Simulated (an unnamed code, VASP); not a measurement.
**HfMg2 in VASP and in the unnamed code**

```xyz
3
Lattice="0.0000 3.4728 3.4728 3.4728 0.0000 3.4728 3.4728 3.4728 0.0000" Properties=species:S:1:pos:R:3 pbc="T T T"
Mg    1.7364    1.7364    1.7364
Mg    5.2092    5.2092    5.2092
Hf    0.0000    0.0000    0.0000
```

Alike in both runs: functional PBE; k mesh 12 × 12 × 12; occupations gaussian, width 0.1 eV; no spin polarisation.

The unnamed code relaxed the structure, and its values are those at the end. VASP's run is a single point on that final structure, the one shown.

```csv
,VASP,unnamed code
version,VASP 6.6.1,unnamed code
potentials or method,"VASP PAW PBE potentials, release 64 (Mg, Hf_pv)","scalar-relativistic, plane waves, PAW"
plane-wave cutoff (eV),520,420
valence electrons in the cell,14,46
```

```csv
,VASP,unnamed code,unnamed code less VASP
gap on the k mesh at the Fermi level (eV),none,none,-
pressure (GPa),-0.1,0.0,+0.06
```

A gap of «none» marks a metal or a gap that the smearing closes. The functional is the same, so the differences come from potentials, cutoffs and numerics. VASP's potentials hold 14 valence electrons a cell and the unnamed code's 46, so a difference there can come from the potentials and not from the codes.

Neither program's run includes spin-orbit coupling.

Run times:

|  | VASP | unnamed code |
| --- | --- | --- |
| wall time | not given | 27 s |
| run on | 1 core | 1 thread |
| processor | Intel Xeon Platinum 8259CL (Skylake/Cascade Lake) | Intel Xeon at 2.7 GHz |
| launch command | `mpirun -np 1 vasp_std > vasp.out` | `dft run input.yaml --threads 1 --pin off --max-ram 2560MiB --backend cpu --events-out ev --progress --plain --runs-dir out` |

Each time is that of a single run on a host shared with other jobs, which can slow it. The unnamed code's time covers its whole relaxation, of 3 steps. The unnamed code was a development build.
